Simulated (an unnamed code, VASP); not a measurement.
## Two plane-wave programs on PtF2

The input INCAR:

```
SYSTEM = PtF2
PREC = Accurate
ENCUT = 600
EDIFF = 1E-6
ISMEAR = 0
SIGMA = 0.1
LREAL = .FALSE.
LASPH = .TRUE.
NELM = 100
ALGO = Normal
ISIF = 3
LWAVE = .FALSE.
LCHARG = .FALSE.
GGA = PE
IBRION = 2
NSW = 100
EDIFFG = -0.01
```

File KPOINTS:

```
regular mesh
0
G
  14 14 12
  0 0 0
```

POSCAR

```
PtF2
1.0
    3.2831641549      0.0000000000      0.0000000000
    0.0000000000      3.2831641549      0.0000000000
    0.0000000000      0.0000000000      4.0991437266
Pt F
1 2
Direct
    0.0000000000      0.0000000000      0.0000000000
    0.0000000000      0.0000000000      0.5000000000
    0.5000000000      0.5000000000      0.0000000000
```

Input for the unnamed code:

```yaml
crystal:
  lattice:
    - [3.2831641549, 0.0, 0.0]
    - [0.0, 3.2831641549, 0.0]
    - [0.0, 0.0, 4.0991437266]
  atoms:
    - { symbol: Pt, position: [0.0, 0.0, 0.0] }
    - { symbol: F, position: [0.0, 0.0, 0.5] }
    - { symbol: F, position: [0.5, 0.5, 0.0] }
basis:
  ecutwfc: 420
kpoints:
  mp_grid: { grid: [14, 14, 12] }
hamiltonian:
  xc: pbe
scf:
  occupations: { method: gaussian, width: 0.1 }
output:
  forces: true
  stress: true
  eigenvalues: true
  write_density: true
  write_potential: true
  elf: true
  volumetric_format: npy
relax:
  adjacent_minimum: "off"
  f_tol: 0.01
  max_steps: 80
  cell: { stress_tol: 0.05 }
```

Change from the starting cell: ordered vacancies on the cation sites of rock salt (P4/mmm, No. 123).

Alike in both runs: task relaxation of cell and atoms; functional PBE; k mesh 14 × 14 × 12; occupations gaussian, width 0.1 eV; no spin polarisation.

```csv
,VASP,unnamed code
version,VASP 6.6.1,unnamed code
potentials or method,"VASP PAW PBE potentials, release 64 (Pt, F)","scalar-relativistic, plane waves, PAW"
plane-wave cutoff (eV),600,420
valence electrons in the cell,24,32
```

```csv
,VASP,unnamed code,unnamed code less VASP
"gap on the k mesh at the Fermi level, each at its own relaxed structure (eV)",none,none,-
relaxed volume (Å³/atom),14.77,14.81,+0.041
relaxed length of the cell vector where the two differ most in proportion (Å),3.289,3.296,+0.0075
```

A gap of «none» marks a metal or a gap that the smearing closes. VASP's potentials hold 24 valence electrons a cell and the unnamed code's 32, so a difference there can come from the potentials and not from the codes.

Spin-orbit coupling is off throughout.

Cost of the runs:

|  | unnamed code | VASP |
| --- | --- | --- |
| wall time | 130 s | not given |
| run on | 1 thread | 1 core |
| processor | Arm Neoverse N1 | AMD EPYC 7R13 (Zen 3) |
| launch command | `dft run input.yaml --threads 1 --pin off --max-ram 2048MiB --backend cpu --events-out ev --progress --plain --runs-dir out` | `mpirun -np 1 vasp_std > vasp.out` |

Each time is that of a single run on a shared host, so it is rough. The unnamed code's time covers its whole relaxation, of 7 steps. The unnamed code was a development build. These times show the scale of the cost.
